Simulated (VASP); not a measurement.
# Rb2PbS2 (P-3m1) in VASP: single point with PBE

Aim: the single point of Rb2PbS2 with PBE.

Program: VASP 6.6.1. These are calculated values, not measurements. Logs are shortened: lines on timing, memory, paths and dates and some standing lists are left out, and cuts for length are marked.

## (1) The cell of the first run

It takes space group P-3m1 (No. 164, trigonal). Conventional cell: a = 5.627 Å, b = 5.627 Å, c = 7.888 Å, α = 90.00°, β = 90.00°, γ = 120.00°. Within 4.3 Å of Rb (site symmetry 3m) lie 6 S at 3.25 to 4.11 Å and 3 Rb at 4.11 Å and 3 Pb at 4.22 Å. Within 3.5 Å of Pb (site symmetry -3m) lie 2 S at 2.68 Å. S (site symmetry 3m) has 1 S at 2.54 Å and 1 Pb at 2.68 Å and 3 Rb at 3.25 Å within 3.3 Å.

The cell was generated, and may not be a known phase.

## (2) Single point, PBE

INCAR reads:

```
SYSTEM = Rb2PbS2
PREC = Accurate
ENCUT = 500
EDIFF = 1E-6
ISMEAR = 0
SIGMA = 0.15
LREAL = .FALSE.
LASPH = .TRUE.
NELM = 120
ALGO = Normal
ISIF = 2
LWAVE = .FALSE.
LCHARG = .FALSE.
GGA = PE
NBANDS = 30
GGA_COMPAT = .FALSE.
```

KPOINTS reads:

```
regular mesh
0
G
  3 3 2
  0 0 0
```

POSCAR reads:

```
Rb2PbS2
1.0
    5.6267203131      0.0000000000      0.0000000000
   -2.8133601566      4.8728827312      0.0000000000
    0.0000000000      0.0000000000      7.8884565048
Rb Pb S
2 1 2
Direct
    0.3333333333      0.6666666667      0.3407539955
    0.6666666667      0.3333333333      0.6592460045
    0.0000000000      0.0000000000      0.0000000000
    0.0000000000      0.0000000000      0.3391674483
    0.0000000000      0.0000000000      0.6608325517
```

Potentials or basis: VASP PAW PBE potentials, release 64 (Rb_sv, Pb_d, S).

Run with:

```console
$ cat potpaw_PBE.64/Rb_sv/POTCAR potpaw_PBE.64/Pb_d/POTCAR potpaw_PBE.64/S/POTCAR > POTCAR
$ mpirun -np 1 vasp_std > vasp.out
```

OUTCAR:

```text
SYSTEM = Rb2PbS2
   PREC = Accurate
   ENCUT = 500
   EDIFF = 1E-6
   ISMEAR = 0
   LREAL = .FALSE.
   LASPH = .TRUE.
   NELM = 120
   ISIF = 2
   GGA = PE

 ion  position               nearest neighbor table
   1  0.333  0.667  0.341-   4 3.25   4 3.25   4 3.25   2 4.11   2 4.11   2 4.11   5 4.11   5 4.11
                             5 4.11   3 4.22   3 4.22   3 4.22
   2  0.667  0.333  0.659-   5 3.25   5 3.25   5 3.25   1 4.11   1 4.11   1 4.11   4 4.11   4 4.11
                             4 4.11   3 4.22   3 4.22   3 4.22
   3  0.000  0.000  0.000-   4 2.68   5 2.68   1 4.22   2 4.22   2 4.22   1 4.22   2 4.22   1 4.22

   4  0.000  0.000  0.339-   5 2.54   3 2.68   1 3.25   1 3.25   1 3.25   2 4.11   2 4.11   2 4.11

   5  0.000  0.000  0.661-   4 2.54   3 2.68   2 3.25   2 3.25   2 3.25   1 4.11   1 4.11   1 4.11

  LATTYP: Found a hexagonal cell.
 ALAT       =     5.6267203131
 C/A-ratio  =     1.4019635002

  Lattice vectors:

 A1 = (   5.6267203131,   0.0000000000,   0.0000000000)
 A2 = (  -2.8133601566,   4.8728827312,   0.0000000000)
 A3 = (   0.0000000000,   0.0000000000,   7.8884565048)

Analysis of symmetry for initial positions (statically):
=====================================================================
 Subroutine PRICEL returns:
 Original cell was already a primitive cell.

 Routine SETGRP: Setting up the symmetry group for a
 hexagonal supercell.

 Subroutine GETGRP returns: Found 12 space group operations
 (whereof 12 operations were pure point group operations)
 out of a pool of 24 trial point group operations.

The static configuration has the point symmetry D_3d.

Analysis of symmetry for dynamics (positions and initial velocities):
=====================================================================
 Subroutine PRICEL returns:
 Original cell was already a primitive cell.

 Routine SETGRP: Setting up the symmetry group for a
 hexagonal supercell.

 Subroutine GETGRP returns: Found 12 space group operations
 (whereof 12 operations were pure point group operations)
 out of a pool of 24 trial point group operations.

The dynamic configuration has the point symmetry D_3d.

 Subroutine INISYM returns: Found 12 space group operations
 (whereof 12 operations are pure point group operations),
 and found     1 'primitive' translations

----------------------------------------------------------------------------------------

                                     Primitive cell

  volume of cell :     216.2884
[... 77 lines left out ...]
   LREAL  =      F    real-space projection
   EDIFFG = 0.1E-04   stopping-criterion for IOM
   NSW    =      0    number of steps for IOM
   IBRION =     -1    ionic relax: 0-MD 1-quasi-New 2-CG
   NFREE  =      0    steps in history (QN), initial steepest desc. (CG)
   ISIF   =      2    stress and relaxation
   ISYM   =      2    0-nonsym 1-usesym 2-fastsym
   POTIM  = 0.5000    time-step for ionic-motion
   TEBEG  =    0.0;   TEEND  =   0.0 temperature during run
   PSTRESS=    0.0 pullay stress
   NELECT =      44.0000    total number of electrons
   NUPDOWN=      -1.0000    fix difference up-down
   EMIN   =  10.00;   EMAX   =-10.00  energy-range for DOS
   EFERMI =   0.00;   METHOD = LEGACY
   ISMEAR =     0;   SIGMA  =   0.15  broadening in eV -4-tet -1-fermi 0-gaus
   EFERMI_NEDOS =   21; number of points for ismear=-14 and -15
   IALGO  =     38    algorithm
   IMIX   =      4    mixing-type and parameters
     AMIX     =   0.40;   BMIX     =  1.00
     AMIX_MAG =   1.60;   BMIX_MAG =  1.00
  volume/ion in A,a.u.               =      43.26       291.92
  Fermi-wavevector in a.u.,A,eV,Ry     =   0.962826  1.819478 12.613070  0.927035
  Thomas-Fermi vector in A             =   2.092319
   LORBIT       =      0    0 simple, 1 ext, 2 COOP (PROOUT), +10 PAW based schemes
   GGA     = PE    functional components
   LHFCALC =     F    Hartree Fock is set to
   AEXX    =    0.0000 exact exchange contribution
   IVDW    =     0    specifies the selected vdW correction
   LEPSILON=     F    determine dielectric tensor
   LRPA    =     F    only Hartree local field effects (RPA)
 non-spin polarized calculation
 Gauss-broadening in eV      SIGMA  =   0.15
  energy-cutoff  :      500.00
  volume of cell :      216.29
 maximum number of plane-waves:      5508
 NGX is ok and might be reduce to    42

 number of electron      43.9999999 magnetization

 Free energy of the ion-electron system (eV)
  ---------------------------------------------------
  ext. energy  EPLUGINS =         0.00000000
  ---------------------------------------------------
  free energy    TOTEN  =       -16.16332074 eV

  energy without entropy =      -16.14200579  energy(sigma->0) =      -16.15266327

 E-fermi :   1.5030     XC(G=0):  -7.0209

 val. band max:        1.3946691624   @ k =   0.3333   0.3333   0.0000
 cond. band min:       1.7856391884   @ k =   0.3333   0.0000   0.5000
 fundamental gap:      0.3909700260
 Fermi energy:         1.5030080106

 k-point     1 :       0.0000    0.0000    0.0000
  band No.  band energies     occupation
      1     -26.0376      2.00000
      2     -26.0078      2.00000
      3     -15.6949      2.00000
      4     -15.6949      2.00000
      5     -15.6595      2.00000
      6     -15.5581      2.00000
[... 187 lines left out ...]
     29       6.1097      0.00000
     30       6.5583      0.00000

------------------------ aborting loop because EDIFF is reached ----------------------------------------

  FORCE on cell =-STRESS in cart. coord.  units (eV):
  Direction    XX          YY          ZZ          XY          YZ          ZX
  --------------------------------------------------------------------------------------
  -------------------------------------------------------------------------------------
  Total        0.0410658      0.0410658      0.1146010     -0.0000000      0.0000000     -0.0000000
  in kB        0.3041989      0.3041989      0.8489177     -0.0000000      0.0000000     -0.0000000
  external PRESSURE =       0.4857718 kB  Pullay stress =       0.0000000 kB

 VOLUME and BASIS-vectors are now :
 -----------------------------------------------------------------------------
  energy-cutoff  :      500.00
  volume of cell :      216.29
      direct lattice vectors                 reciprocal lattice vectors
     5.626720313  0.000000000  0.000000000     0.177723424  0.102608667  0.000000000
    -2.813360157  4.872882731  0.000000000     0.000000000  0.205217333  0.000000000
     0.000000000  0.000000000  7.888456505     0.000000000  0.000000000  0.126767511

 POSITION                                       TOTAL-FORCE (eV/Angst)
 -----------------------------------------------------------------------------------
     -0.00000      3.24859      2.68802        -0.000000     -0.000000     -0.001371
      2.81336      1.62429      5.20043         0.000000      0.000000      0.001371
      0.00000      0.00000      0.00000        -0.000000      0.000000      0.000000
      0.00000      0.00000      2.67551        -0.000000      0.000000     -0.042012
      0.00000      0.00000      5.21295        -0.000000      0.000000      0.042012
 -----------------------------------------------------------------------------------
    total drift:                                0.000000      0.000000      0.000000

  FREE ENERGIE OF THE ION-ELECTRON SYSTEM (eV)
  ---------------------------------------------------
  free  energy   TOTEN  =       -16.1633207443 eV

  energy  without entropy=      -16.1420057869  energy(sigma->0) =      -16.15266327
```

OSZICAR:

```text
N       E                     dE             d eps       ncg     rms          rms(c)
DAV:   1     0.366405628504E+03    0.36641E+03   -0.18286E+04   360   0.122E+03
DAV:   2     0.275148974450E+02   -0.33889E+03   -0.32584E+03   404   0.307E+02
DAV:   3    -0.164450627526E+02   -0.43960E+02   -0.43627E+02   560   0.112E+02
DAV:   4    -0.180346292747E+02   -0.15896E+01   -0.15811E+01   482   0.231E+01
DAV:   5    -0.181152932567E+02   -0.80664E-01   -0.80630E-01   576   0.408E+00    0.901E+00
DAV:   6    -0.161953305825E+02    0.19200E+01   -0.15090E+01   494   0.117E+01    0.636E+00
DAV:   7    -0.161738189868E+02    0.21512E-01   -0.56979E-01   436   0.334E+00    0.361E+00
DAV:   8    -0.161580845972E+02    0.15734E-01   -0.15799E-01   452   0.210E+00    0.461E-01
DAV:   9    -0.161587615682E+02   -0.67697E-03   -0.29832E-02   512   0.809E-01    0.380E-01
DAV:  10    -0.161613492758E+02   -0.25877E-02   -0.26536E-03   438   0.254E-01    0.178E-01
DAV:  11    -0.161631113053E+02   -0.17620E-02   -0.23401E-03   396   0.241E-01    0.607E-02
DAV:  12    -0.161632536369E+02   -0.14233E-03   -0.29369E-04   536   0.673E-02    0.471E-02
DAV:  13    -0.161633117638E+02   -0.58127E-04   -0.84867E-05   430   0.450E-02    0.122E-02
DAV:  14    -0.161633156776E+02   -0.39138E-05   -0.81654E-06   496   0.124E-02    0.887E-03
DAV:  15    -0.161633207802E+02   -0.51026E-05   -0.67044E-06   366   0.109E-02    0.797E-03
DAV:  16    -0.161633207443E+02    0.35916E-07   -0.78507E-07   328   0.516E-03
   1 F= -.16163321E+02 E0= -.16152663E+02  d E =-.213150E-01
```

Wall time 1.8 min (1 thread of Intel Xeon (Emerald Rapids), shared host); peak memory 0.32 GiB.

What came out:

- Free energy: -16.1633 eV
- Pressure: 0.0 GPa
- Largest force: 0.042 eV/Å
- Band gap on the k mesh: zero (bands 22 and 23 overlap by 1.51 eV)

Forces on the atoms (eV/Å):
```
Rb   0.000  0.000 -0.001
Rb   0.000  0.000  0.001
Pb   0.000  0.000  0.000
S    0.000  0.000 -0.042
S    0.000  0.000  0.042
```

Caveat: the k points lie up to 0.43 Å⁻¹ apart, too coarse for converged energies and pressures of a metal; spin-orbit coupling is left out, which moves the levels of the heavy elements.

The gap in the log of VASP goes by the Fermi energy; the results here count the filled bands.